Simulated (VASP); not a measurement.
Runs of VASP 6.6.1 on Si. The structure is that of space group P6/mmm (No. 191), or close to it. The cells are those of the table. This isn't the form of Si at room conditions, which is diamond.

```tsv
cell	gap on the mesh (eV)	pressure (GPa)
a = 2.621, b = 2.621, c = 2.405 Å, angles 90.0, 90.0, 120.0°, 1 atom	none	2.7
a = 2.621, b = 2.621, c = 2.343 Å, angles 90.0, 90.0, 120.0°, 1 atom	none	7.1
a = 2.490, b = 2.490, c = 2.466 Å, angles 90.0, 90.0, 120.0°, 1 atom	none	(b)
a = 2.490, b = 2.490, c = 2.590 Å, angles 90.0, 90.0, 120.0°, 1 atom	none	7.0
a = 2.752, b = 2.752, c = 2.590 Å, angles 90.0, 90.0, 120.0°, 1 atom	none	-12.3
a = 2.686, b = 2.686, c = 2.528 Å, angles 90.0, 90.0, 120.0°, 1 atom	none	-7.7
a = 2.490, b = 2.490, c = 2.528 Å, angles 90.0, 90.0, 120.0°, 1 atom	none	(c)
a = 2.686, b = 2.686, c = 2.405 Å, angles 90.0, 90.0, 120.0°, 1 atom	none	(a)
```

Alike in all rows: task single point; level LDA; potentials or basis VASP PAW LDA potentials, release 64 (Si); no spin polarisation; k mesh 24 × 24 × 20; cutoff (eV) 500; smearing gaussian 0.15 eV.

Question: Estimate the missing entries.

Answer: (a) -2.5; (b) 13.7; (c) 9.9.

Caveats: the cell stands under tension (at least some runs); the stress differs along the axes, from 1 to 7 GPa (at least some runs); the stress differs along the axes, from 2 to 17 GPa (at least some runs); the stress differs along the axes, from 3 to 19 GPa (at least some runs); the stress differs along the axes, from -11 to 16 GPa (at least some runs); the stress differs along the axes, from -4 to 17 GPa (at least some runs); the stress differs along the axes, from -6 to 4 GPa (at least some runs).

A gap of «none» marks levels without a gap at the run's occupations.

Time and hardware: 8 timed runs behind this (LDA single point) needed 14 to 70 s of wall time each (median 38 s), on one MPI rank of various AMD EPYC and Intel Xeon processors. Launch command: `mpirun -np 1 vasp_std > vasp.out`. The hosts were shared with other jobs.
